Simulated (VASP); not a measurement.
Here is a VASP 6.6.1 calculation.

The input POSCAR:

```
SnTeS
1.0
    3.7021697415      0.0000000000      0.0000000000
   -1.8510848708      3.2061730453      0.0000000000
    0.0000000000      0.0000000000     30.1487448496
Sn S Te
1 1 1
Direct
    0.0000000000      0.0000000000      0.3037908370
    0.3333333333      0.6666666667      0.3519619146
    0.6666666667      0.3333333333      0.2398069187
```

The input INCAR.step1:

```
SYSTEM = SnTeS
PREC = Accurate
ENCUT = 400
EDIFF = 1E-5
ISMEAR = -1
SIGMA = 0.02
LREAL = .FALSE.
LASPH = .TRUE.
NELM = 120
ALGO = Normal
ISIF = 2
LWAVE = .TRUE.
LDIPOL = .TRUE.
IDIPOL = 3
DIPOL = 0.5 0.5 0.299
GGA = PE
NBANDS = 20
GGA_COMPAT = .FALSE.
NELMDL = -8
```

INCAR.step2

```
SYSTEM = SnTeS
PREC = Accurate
ENCUT = 400
EDIFF = 1E-6
ISMEAR = -1
SIGMA = 0.02
LREAL = .FALSE.
LASPH = .TRUE.
NELM = 120
ALGO = Normal
ISIF = 2
LWAVE = .FALSE.
LCHARG = .TRUE.
LDIPOL = .TRUE.
IDIPOL = 3
DIPOL = 0.5 0.5 0.299
GGA = PE
LHFCALC = .TRUE.
HFSCREEN = 0.2079
PRECFOCK = Normal
LELF = .TRUE.
LVHAR = .TRUE.
LVACPOTAV = .TRUE.
ISTART = 1
NBANDS = 20
GGA_COMPAT = .FALSE.
```

Contents of KPOINTS:

```
Automatic mesh
0
G
  6 6 1
  0 0 0
```

Potentials or basis: VASP PAW PBE potentials, release 64 (Sn_d, S, Te).

Command:

```console
$ cat potpaw_PBE.64/Sn_d/POTCAR potpaw_PBE.64/S/POTCAR potpaw_PBE.64/Te/POTCAR > POTCAR
$ cp INCAR.step1 INCAR
$ mpirun -np 1 vasp_std > vasp.out
$ cp INCAR.step2 INCAR
$ mpirun -np 1 vasp_std > vasp.out
```

Problem. Predict the largest force.

Solution. 0.172 eV/Å.

Problem. Estimate the band gap on the k mesh.

Solution. Zero (bands 13 and 14 overlap by 0.70 eV).

Forces in eV/Å, atoms in the order of the input:
```
Sn   0.000  0.000  0.010
S    0.000  0.000 -0.172
Te   0.000  0.000  0.162
```

Caveat: the cell differs from its parent crystal (strain -5.0%); the PAW data sets were made with another functional, which shifts forces and pressure a little; spin-orbit coupling is left out, which moves the levels of the heavy elements.

Timing: the HSE06 single point behind this (3 atoms in its input) took 70 min on one MPI rank of Intel Xeon 8259CL. The host was shared with other jobs.
